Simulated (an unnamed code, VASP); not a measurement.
In: VASP beside the unnamed code

```
In
1.0
     6.08132    0.00000    0.06954
     0.00000    5.49810    0.00000
    -2.65904    0.00000    4.93929
In
6
Direct
  0.00000 0.00000 0.00000
  0.00000 0.50000 0.50000
  0.33339 0.50004 0.16662
  0.66661 0.00004 0.33338
  0.66661 0.49996 0.83338
  0.33339 0.99996 0.66662
```

Alike in both runs: functional PBE; k mesh 8 × 6 × 8; occupations gaussian, width 0.1 eV; no spin polarisation.

The unnamed code relaxed the structure, and its values are those at the end. VASP's run is a single point on that final structure, the one shown.

|  | VASP | unnamed code |
| --- | --- | --- |
| version | VASP 6.6.1 | unnamed code |
| potentials or method | VASP PAW PBE potentials, release 64 (In_d) | scalar-relativistic, plane waves, PAW |
| plane-wave cutoff (eV) | 520 | 420 |
| valence electrons in the cell | 78 | 78 |

VASP gave:

* gap on the k mesh at the Fermi level (eV): none
* pressure (GPa): -0.1

Problem. What did the unnamed code give for the same quantities?

Solution. gap on the k mesh at the Fermi level (eV): none; pressure (GPa): 0.0.

A gap of «none» marks a metal or a gap that the smearing closes.
